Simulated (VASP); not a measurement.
# TiAg (an interface model) in VASP: a series of runs

Runs on TiAg (an interface model). Level: PBE. Tasks: single point.

Everything below comes from runs of VASP 6.6.1. Logs are shortened: lines on timing, memory, paths and dates and some standing lists are left out, and cuts for length are marked.

**1. The cell of the first run**

The cell holds layers of an interface, 8 atoms: a = 2.936 Å, b = 2.936 Å, c = 28.534 Å, α = 90.00°, β = 90.00°, γ = 120.00°.

**2. Single point, PBE**

The input, INCAR:

```
PREC = Accurate
ENCUT = 400
EDIFF = 1E-6
ISMEAR = 1
SIGMA = 0.1
LREAL = F
LASPH = T
NELM = 120
ALGO = Normal
ISIF = 2
LWAVE = F
LCHARG = F
LDIPOL = T
IDIPOL = 3
DIPOL = 0.5 0.5 0.494
GGA = PE
NBANDS = 56
GGA_COMPAT = F
NELMDL = -8
```

The input, KPOINTS:

```
Automatic mesh
0
Gamma
  10 10 1
```

The input, POSCAR:

```
TiAg
1.0
    2.9361876913      0.0000000000      0.0000000000
   -1.4680938457      2.5428131309      0.0000000000
    0.0000000000      0.0000000000     28.5339259478
Ti Ag
4 4
Direct
    0.3333333333      0.6666666667      0.2102760066
    0.6666666667      0.3333333333      0.2857029657
    0.3333333333      0.6666666667      0.3700204058
    0.6666666667      0.3333333333      0.4485507473
    0.3333333333      0.6666666667      0.5320832739
    0.0000000000      1.0000000000      0.6171844198
    0.6666666667      0.3333333333      0.7006112989
    0.3333333333      0.6666666667      0.7840905761
```

Potentials or basis: VASP PAW PBE potentials, release 64 (Ti_sv, Ag).

Run with:

```bash
cat potpaw_PBE.64/Ti_sv/POTCAR potpaw_PBE.64/Ag/POTCAR > POTCAR
mpirun -np 1 vasp_std > vasp.out
```

OUTCAR:

```text
PREC = Accurate
   ENCUT = 400
   EDIFF = 1E-6
   ISMEAR = 1
   LREAL = F
   LASPH = T
   NELM = 120
   ISIF = 2
   GGA = PE
   NELMDL = -8

 ion  position               nearest neighbor table
   1  0.333  0.667  0.210-   2 2.74   2 2.74   2 2.74
   2  0.667  0.333  0.286-   1 2.74   1 2.74   1 2.74
   3  0.333  0.667  0.370-   4 2.81   4 2.81   4 2.81
   4  0.667  0.333  0.449-   3 2.81   3 2.81   3 2.81   5 2.92   5 2.92   5 2.92
   5  0.333  0.667  0.532-   4 2.92   4 2.92   4 2.92   6 2.96   6 2.96   6 2.96
   6  0.000  0.000  0.617-   7 2.92   7 2.92   7 2.92   5 2.96   5 2.96   5 2.96
   7  0.667  0.333  0.701-   6 2.92   6 2.92   6 2.92   8 2.92   8 2.92   8 2.92
   8  0.333  0.667  0.784-   7 2.92   7 2.92   7 2.92

  LATTYP: Found a hexagonal cell.
 ALAT       =     2.9361876913
 C/A-ratio  =     9.7180183788

  Lattice vectors:

 A1 = (   2.9361876913,   0.0000000000,   0.0000000000)
 A2 = (  -1.4680938457,   2.5428131309,   0.0000000000)
 A3 = (   0.0000000000,   0.0000000000,  28.5339259478)

Analysis of symmetry for initial positions (statically):
=====================================================================
 Subroutine PRICEL returns:
 Original cell was already a primitive cell.

 Routine SETGRP: Setting up the symmetry group for a
 hexagonal supercell.

 Subroutine GETGRP returns: Found  6 space group operations
 (whereof  6 operations were pure point group operations)
 out of a pool of 24 trial point group operations.

The static configuration has the point symmetry C_3v.

Analysis of symmetry for dynamics (positions and initial velocities):
=====================================================================
 Subroutine PRICEL returns:
 Original cell was already a primitive cell.

 Routine SETGRP: Setting up the symmetry group for a
 hexagonal supercell.

 Subroutine GETGRP returns: Found  6 space group operations
 (whereof  6 operations were pure point group operations)
 out of a pool of 24 trial point group operations.

The dynamic configuration has the point symmetry C_3v.

 Subroutine INISYM returns: Found  6 space group operations
 (whereof  6 operations are pure point group operations),
 and found     1 'primitive' translations

----------------------------------------------------------------------------------------

                                     Primitive cell

  volume of cell :     213.0393

  direct lattice vectors                    reciprocal lattice vectors
     2.936187691  0.000000000  0.000000000     0.340577683  0.196632617  0.000000000
    -1.468093846  2.542813131  0.000000000     0.000000000  0.393265234  0.000000000
     0.000000000  0.000000000 28.533925948     0.000000000  0.000000000  0.035046001

  length of vectors
     2.936187691  2.936187691 28.533925948     0.393265234  0.393265234  0.035046001

  position of ions in fractional coordinates (direct lattice)
     0.333333333  0.666666667  0.210276007
     0.666666667  0.333333333  0.285702966
     0.333333333  0.666666667  0.370020406
     0.666666667  0.333333333  0.448550747
     0.333333333  0.666666667  0.532083274
     0.000000000  0.000000000  0.617184420
     0.666666667  0.333333333  0.700611299
     0.333333333  0.666666667  0.784090576

  ion indices of the primitive-cell ions
   primitive index   ion index
                 1           1
                 2           2
                 3           3
                 4           4
                 5           5
                 6           6
                 7           7
                 8           8

----------------------------------------------------------------------------------------

 KPOINTS: Automatic mesh

Automatic generation of k-mesh.
 Grid dimensions read from file:
 generate k-points for:   10   10    1

 Generating k-lattice:

  Cartesian coordinates                     Fractional coordinates (reciprocal lattice)
     0.034057768  0.019663262  0.000000000     0.100000000  0.000000000  0.000000000
     0.000000000  0.039326523  0.000000000     0.000000000  0.100000000  0.000000000
     0.000000000  0.000000000  0.035046001     0.000000000  0.000000000  1.000000000

  Length of vectors
     0.039326523  0.039326523  0.035046001

  Shift w.r.t. Gamma in fractional coordinates (k-lattice)
     0.000000000  0.000000000  0.000000000

 Subroutine IBZKPT returns following result:
 ===========================================

 Found     14 irreducible k-points:

 Following reciprocal coordinates:
            Coordinates               Weight
  0.000000  0.000000  0.000000      1.000000
  0.100000  0.000000  0.000000      6.000000
  0.200000  0.000000  0.000000      6.000000
  0.300000  0.000000  0.000000      6.000000
  0.400000  0.000000  0.000000      6.000000
  0.500000  0.000000  0.000000      3.000000
  0.100000  0.100000  0.000000      6.000000
  0.200000  0.100000  0.000000     12.000000
  0.300000  0.100000  0.000000     12.000000
  0.400000  0.100000  0.000000     12.000000
  0.200000  0.200000  0.000000      6.000000
  0.300000  0.200000  0.000000     12.000000
  0.400000  0.200000  0.000000      6.000000
  0.300000  0.300000  0.000000      6.000000
   k-points           NKPTS =     14   k-points in BZ     NKDIM =     14   number of bands    NBANDS=     56
   number of dos      NEDOS =    301   number of ions     NIONS =      8
   total plane-waves  NPLWV =  76800
   dimension x,y,z NGX =    20 NGY =   20 NGZ =  192
   dimension x,y,z NGXF=    40 NGYF=   40 NGZF=  384
   ions per type =               4   4
   NGX,Y,Z   is equivalent  to a cutoff of  11.32, 11.32, 11.19 a.u.
   NGXF,Y,Z  is equivalent  to a cutoff of  22.65, 22.65, 22.37 a.u.
 SYSTEM =  unknown system
   PREC   = accura    normal or accurate (medium, high low for compatibility)
   ISTART =      0    job   : 0-new  1-cont  2-samecut
   ICHARG =      2    charge: 1-file 2-atom 10-const
   ISPIN  =      1    spin polarized calculation?
   LNONCOLLINEAR =      F non collinear calculations
   LSORBIT =      F    spin-orbit coupling
   LASPH  =      T    aspherical Exc in radial PAW
   ENCUT  =  400.0 eV  29.40 Ry    5.42 a.u.   4.79  4.79 46.53*2*pi/ulx,y,z
   NELM   =    120;   NELMIN=  2; NELMDL= -8     # of ELM steps
   EDIFF  = 0.1E-05   stopping-criterion for ELM
   LREAL  =      F    real-space projection
   EDIFFG = 0.1E-04   stopping-criterion for IOM
   NSW    =      0    number of steps for IOM
   IBRION =     -1    ionic relax: 0-MD 1-quasi-New 2-CG
   NFREE  =      0    steps in history (QN), initial steepest desc. (CG)
   ISIF   =      2    stress and relaxation
   ISYM   =      2    0-nonsym 1-usesym 2-fastsym
   POTIM  = 0.5000    time-step for ionic-motion
   TEBEG  =    0.0;   TEEND  =   0.0 temperature during run
   PSTRESS=    0.0 pullay stress
   NELECT =      92.0000    total number of electrons
   NUPDOWN=      -1.0000    fix difference up-down
   EMIN   =  10.00;   EMAX   =-10.00  energy-range for DOS
   EFERMI =   0.00;   METHOD = LEGACY
   ISMEAR =     1;   SIGMA  =   0.10  broadening in eV -4-tet -1-fermi 0-gaus
   EFERMI_NEDOS =   21; number of points for ismear=-14 and -15
   IALGO  =     38    algorithm
   IMIX   =      4    mixing-type and parameters
     AMIX     =   0.40;   BMIX     =  1.00
     AMIX_MAG =   1.60;   BMIX_MAG =  1.00
  volume/ion in A,a.u.               =      26.63       179.71
  Fermi-wavevector in a.u.,A,eV,Ry     =   1.237421  2.338387 20.833389  1.531211
  Thomas-Fermi vector in A             =   2.371989
   LORBIT       =      0    0 simple, 1 ext, 2 COOP (PROOUT), +10 PAW based schemes
   GGA     = PE    functional components
   LHFCALC =     F    Hartree Fock is set to
   AEXX    =    0.0000 exact exchange contribution
   IVDW    =     0    specifies the selected vdW correction
   LEPSILON=     F    determine dielectric tensor
   LRPA    =     F    only Hartree local field effects (RPA)
 non-spin polarized calculation
 Methfessel and Paxton  Order N= 1 SIGMA  =   0.10
  energy-cutoff  :      400.00
  volume of cell :      213.04
 maximum number of plane-waves:      3892
 NGX is ok and might be reduce to    20
   NGX =  9   NGY =  9   NGZ = 93

 dipolmoment           0.000000      0.000000     -0.006886 electrons x Angstroem

 number of electron      92.0000007 magnetization

 dipolmoment           0.000000      0.000000      0.003620 electrons x Angstroem

 Free energy of the ion-electron system (eV)
  ---------------------------------------------------
  ext. energy  EPLUGINS =         0.00000000
  ---------------------------------------------------
  free energy    TOTEN  =       -40.84252053 eV

  energy without entropy =      -40.84052896  energy(sigma->0) =      -40.84185667

 E-fermi :   3.9255     XC(G=0):  -8.3530

 val. band max:        3.9153338307   @ k =   0.2000   0.1000   0.0000
 cond. band min:       3.9283880391   @ k =   0.2000   0.0000   0.0000
 fundamental gap:      0.0130542083
 Fermi energy:         3.9254742556

 k-point     1 :       0.0000    0.0000    0.0000
  band No.  band energies     occupation
      1     -53.0146      2.00000
      2     -52.9531      2.00000
      3     -52.8511      2.00000
      4     -52.7304      2.00000
      5     -29.5155      2.00000
      6     -29.4230      2.00000
[... 48 lines left out ...]
     55       4.9690     -0.00000
     56       4.9690     -0.00000

 k-point     2 :       0.1000    0.0000    0.0000
  band No.  band energies     occupation
      1     -53.0067      2.00000
      2     -52.9447      2.00000
      3     -52.8450      2.00000
      4     -52.7254      2.00000
      5     -29.4986      2.00000
      6     -29.4148      2.00000
[... 48 lines left out ...]
     55       4.9148     -0.00000
     56       5.0412     -0.00000
[... 647 lines left out ...]
     55       6.6648      0.00000
     56       6.8271      0.00000

 k-point    14 :       0.3000    0.3000    0.0000
  band No.  band energies     occupation
      1     -52.9217      2.00000
      2     -52.8548      2.00000
      3     -52.7797      2.00000
      4     -52.6732      2.00000
      5     -29.3850      2.00000
      6     -29.3661      2.00000
[... 48 lines left out ...]
     55       6.7933      0.00000
     56       6.9043      0.00000

------------------------ aborting loop because EDIFF is reached ----------------------------------------

 vacuum level on the upper side and lower side of the slab       (xc-potential included)        -0.268        -0.350

  FORCE on cell =-STRESS in cart. coord.  units (eV):
  Direction    XX          YY          ZZ          XY          YZ          ZX
  --------------------------------------------------------------------------------------
  -------------------------------------------------------------------------------------
  Total       -0.9799695     -0.9799695     -0.7846473      0.0000000      0.0000000      0.0000000
  in kB       -7.3699300     -7.3699300     -5.9009956      0.0000000      0.0000000      0.0000000
  external PRESSURE =      -6.8802852 kB  Pullay stress =       0.0000000 kB

 VOLUME and BASIS-vectors are now :
 -----------------------------------------------------------------------------
  energy-cutoff  :      400.00
  volume of cell :      213.04
      direct lattice vectors                 reciprocal lattice vectors
     2.936187691  0.000000000  0.000000000     0.340577683  0.196632617  0.000000000
    -1.468093846  2.542813131  0.000000000     0.000000000  0.393265234  0.000000000
     0.000000000  0.000000000 28.533925948     0.000000000  0.000000000  0.035046001

 POSITION                                       TOTAL-FORCE (eV/Angst)
 -----------------------------------------------------------------------------------
     -0.00000      1.69521      6.00000        -0.000000     -0.000000      0.015437
      1.46809      0.84760      8.15223         0.000000     -0.000000     -0.057668
     -0.00000      1.69521     10.55813         0.000000      0.000000      0.041798
      1.46809      0.84760     12.79891        -0.000000      0.000000      0.025759
     -0.00000      1.69521     15.18242        -0.000000      0.000000      0.010963
      0.00000      0.00000     17.61069         0.000000     -0.000000     -0.001700
      1.46809      0.84760     19.99119         0.000000     -0.000000     -0.013454
     -0.00000      1.69521     22.37318         0.000000     -0.000000     -0.021134
 -----------------------------------------------------------------------------------
    total drift:                               -0.000000      0.000000      0.000841

  FREE ENERGIE OF THE ION-ELECTRON SYSTEM (eV)
  ---------------------------------------------------
  free  energy   TOTEN  =       -40.8425205291 eV

  energy  without entropy=      -40.8405289553  energy(sigma->0) =      -40.84185667

 vacuum level on the upper side and lower side of the slab         8.029         7.932
```

Run time: 12 min. Hardware: 1 thread of Intel Xeon 8259CL, shared host; peak memory 0.31 GiB.

Results:

```yaml
Free_energy: -40.8425 eV
Largest_force: 0.058 eV/Å
Band_gap_on_the_k_mesh: zero (bands 46 and 47 overlap by 0.92 eV)
```

Forces in eV/Å, atoms in the order of the input:
```
Ti   0.000  0.000  0.015
Ti   0.000  0.000 -0.058
Ti   0.000  0.000  0.042
Ti   0.000  0.000  0.026
Ag   0.000  0.000  0.011
Ag   0.000  0.000 -0.002
Ag   0.000  0.000 -0.013
Ag   0.000  0.000 -0.021
```

Levels at points of the mesh, in eV from the Fermi level:
| k point | band 44 | band 45 | band 46 | band 47 | band 48 | band 49 |
| --- | --- | --- | --- | --- | --- | --- |
| (0.00, 0.00, 0.00) | -1.15 | -0.22 | 0.10 | 0.42 | 0.63 | 0.63 |
| (0.50, 0.00, 0.00) | -0.41 | 0.26 | 0.44 | 0.64 | 0.91 | 1.04 |

**3. Single point, PBE**

The input, INCAR:

```
ALGO = Normal ; DIPOL = 0.5 0.5 0.494
EDIFF = 1E-6 ; ENCUT = 400
GGA = PE ; GGA_COMPAT = False
IDIPOL = 3 ; ISIF = 2
ISMEAR = 1 ; LASPH = True
LCHARG = False ; LDIPOL = True
LREAL = False ; LWAVE = False
NBANDS = 56 ; NELM = 120
NELMDL = -8 ; PREC = Accurate
SIGMA = 0.1
```

The input, KPOINTS:

```
k-points
0
Gamma
  15 15 1
```

The input, POSCAR:

```
TiAg
1.0
    2.9361876913      0.0000000000      0.0000000000
   -1.4680938457      2.5428131309      0.0000000000
    0.0000000000      0.0000000000     28.5339259478
Ti Ag
4 4
Direct
    0.3333333333      0.6666666667      0.2102760066
    0.6666666667      0.3333333333      0.2857343950
    0.3333333333      0.6666666667      0.3708807335
    0.6666666667      0.3333333333      0.4492442262
    0.3333333333      0.6666666667      0.5323318891
    0.0000000000      1.0000000000      0.6174497975
    0.6666666667      0.3333333333      0.7013690464
    0.3333333333      0.6666666667      0.7850282742
```

Potentials or basis: VASP PAW PBE potentials, release 64 (Ti_sv, Ag).

Run with:

```bash
cat potpaw_PBE.64/Ti_sv/POTCAR potpaw_PBE.64/Ag/POTCAR > POTCAR
mpirun -np 1 vasp_std > vasp.out
```

Run time: 20 min. Hardware: 1 thread of Intel Xeon 8259CL, shared host; peak memory 0.37 GiB.

The run converged. Its results:

* Free energy: -40.8568 eV
* Largest force: 0.009 eV/Å
* Band gap on the k mesh: zero (bands 46 and 47 overlap by 0.91 eV)

Forces on the atoms (eV/Å):
```
Ti   0.000  0.000 -0.006
Ti   0.000  0.000  0.008
Ti   0.000  0.000 -0.003
Ti   0.000  0.000 -0.005
Ag   0.000  0.000  0.009
Ag   0.000  0.000  0.001
Ag   0.000  0.000  0.000
Ag   0.000  0.000 -0.002
```

Levels at points of the mesh, in eV from the Fermi level:
```csv
k point,band 42,band 43,band 44,band 45,band 46,band 47,band 48,band 49,band 50,band 51
"(0.00, 0.00, 0.00)",-3.16,-2.74,-1.22,-0.26,-0.01,0.36,0.62,0.62,0.63,0.67
```
